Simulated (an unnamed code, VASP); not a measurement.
## One calculation of Zr2B, two programs

```
Zr B
1.0
     3.39331    0.00000    0.00000
    -1.69665    2.93869    0.00000
     0.00000    0.00000    3.66387
Zr B
2 1
Direct
  0.33333 0.66667 0.50000
  0.66667 0.33333 0.50000
  0.00000 0.00000 0.00000
```

Alike in both runs: task relaxation of cell and atoms; functional PBE; k mesh 6 × 6 × 6; occupations gaussian, width 0.1 eV; no spin polarisation.

```csv
,VASP,unnamed code
version,VASP 6.6.1,unnamed code
potentials or method,"VASP PAW PBE potentials, release 64 (Zr_sv, B), cutoff 600 eV","scalar-relativistic, plane waves, PAW"
valence electrons in the cell,27,27
```

VASP gave:

```
gap on the k mesh at the Fermi level, each at its own relaxed structure (eV) : none
relaxed volume (Å³/atom)                                                     : 16.68
relaxed cell length with the largest relative difference (Å)                 : 4.517
```

**Question.** Which values does the unnamed code return?

**Answer.** gap on the k mesh at the Fermi level, each at its own relaxed structure (eV): none; relaxed volume (Å³/atom): 16.71; relaxed cell length with the largest relative difference (Å): 4.522.

A gap of «none» marks a metal or a gap that the smearing closes.

Noted on VASP's run: the volume moved by over 15 %.

Cost of the runs:

|  | VASP | unnamed code |
| --- | --- | --- |
| wall time | not given | 49 s |
| run on | 1 core | 1 thread |
| processor | AMD EPYC 7R13 (Zen 3) | not recorded |
| launch command | `mpirun -np 1 vasp_std > vasp.out` | `dft run input.yaml --threads 1 --pin off --max-ram 2560MiB --backend cpu --events-out ev --progress --plain --runs-dir out` |

Each time is that of a single run on a host shared with other jobs, which can slow it. The unnamed code's time covers its whole relaxation, of 14 steps. The unnamed code was a development build. These times show the scale of the cost.
